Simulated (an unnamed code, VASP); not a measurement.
**RbReB2 in VASP and in the unnamed code**

Contents of INCAR:

```
PREC = Accurate
ENCUT = 560
EDIFF = 1E-6
ISMEAR = 0
SIGMA = 0.1
LREAL = False
LASPH = True
NELM = 200
ALGO = Normal
ISIF = 2
LWAVE = False
LCHARG = True
ISPIN = 2
MAGMOM = 0 1 0 0
LORBIT = 11
LMAXMIX = 4
GGA = PE
LELF = True
LVHAR = True
NBANDS = 27
GGA_COMPAT = False
```

File KPOINTS:

```
Automatic mesh
0
Gamma
  4 4 4
```

Contents of POSCAR:

```
RbReB2
1.0
    3.7721092162      0.0000000000      0.0000000000
    0.0000000000      3.7721092162      0.0000000000
    0.0000000000      0.0000000000      7.1420134885
Rb Re B
1 1 2
Direct
    0.0000000000      0.0000000000      0.4632290873
    0.0000000000      0.0000000000      0.9626275512
    0.0000000000      0.5000000000      0.8661229857
    0.5000000000      0.0000000000      0.8661229857
```

Input for the unnamed code:

```yaml
crystal:
  lattice:
    - [3.7721092162, 0.0, 0.0]
    - [0.0, 3.7721092162, 0.0]
    - [0.0, 0.0, 7.1420134885]
  atoms:
    - { symbol: Rb, position: [0.0, 0.0, 0.4632290873] }
    - { symbol: Re, position: [0.0, 0.0, 0.9626275512], spin: 1.0 }
    - { symbol: B, position: [0.0, 0.5, 0.8661229857] }
    - { symbol: B, position: [0.5, 0.0, 0.8661229857] }
basis:
  ecutwfc: 420
kpoints:
  mp_grid: { grid: [4, 4, 4] }
hamiltonian:
  xc: pbe
scf:
  occupations: { method: gaussian, width: 0.1 }
  lower_state_search: "off"
output:
  forces: true
  stress: true
  eigenvalues: true
  populations: true
magnetization:
  spin_polarized: true
```

Alike in both runs: task single point; functional PBE; k mesh 4 × 4 × 4; occupations gaussian, width 0.1 eV; collinear spin.

|  | VASP | unnamed code |
| --- | --- | --- |
| version | VASP 6.6.1 | unnamed code |
| potentials or method | VASP PAW PBE potentials, release 64 (Rb_sv, Re_sv_GW, B) | scalar-relativistic, plane waves, PAW |
| plane-wave cutoff (eV) | 560 | 420 |
| valence electrons in the cell | 30 | 30 |

The unnamed code gave:

| Quantity | Value |
| --- | --- |
| gap on the k mesh at the Fermi level (eV) | none |
| pressure (GPa) | 0.0 |
| traceless stress, the component that is largest in VASP (GPa) | 0.10 |
| net moment per atom (μB) | 0.00 |

Question: Which values does VASP return?

Answer: gap on the k mesh at the Fermi level (eV): none; pressure (GPa): -0.2; traceless stress, the component that is largest in VASP (GPa): 0.11; net moment per atom (μB): 0.00.

A gap of «none» marks a metal or a gap that the smearing closes. The unnamed code's warnings: seeded moment not kept.

The k mesh is coarse, so the values compare programs but aren't converged. Spin-orbit coupling is off throughout.

How long it took:

- unnamed code: 25 s of wall time on 1 thread of an Arm Neoverse N1, started by `dft run input.yaml --threads 1 --pin off --max-ram 2560MiB --backend cpu --events-out ev --progress --plain --runs-dir out`.

Each time is that of a single run on a shared host, so it is rough. A time includes anything else that the run computed. The unnamed code was a development build. These times show the scale of the cost.
